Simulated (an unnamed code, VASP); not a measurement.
## One calculation of BeS, two programs

```xyz
2
Lattice="0.0485 2.5311 2.5311 2.5311 0.0485 2.5311 2.5311 2.5311 0.0485" Properties=species:S:1:pos:R:3 pbc="T T T"
Be    0.0608    0.0608    0.0608
S     3.7722    3.7722    3.7722
```

Alike in both runs: task single point; functional PBE; k mesh 8 × 8 × 8; occupations gaussian, width 0.02 eV; no spin polarisation.

|  | VASP | unnamed code |
| --- | --- | --- |
| version | VASP 6.6.1 | unnamed code |
| potentials or method | VASP PAW PBE potentials, release 64 (Be, S), cutoff 600 eV | scalar-relativistic, plane waves, PAW |
| valence electrons in the cell | 8 | 8 |

```csv
,VASP,unnamed code,unnamed code less VASP
gap on the k mesh at the Fermi level (eV),2.83,2.82,-0.008
least direct gap on the mesh (eV),4.45,4.44,-0.008
pressure (GPa),-4.5,-4.5,-0.03
"traceless stress, the component that is largest in VASP (GPa)",-0.95,-0.94,+0.013
rms of the force components (eV/Å),0.434,0.434,+0.0003
```

Atom by atom the forces differ by 0.000 eV/Å (rms over components). With one functional, cell and mesh, what is left measures potentials, basis and numerics.
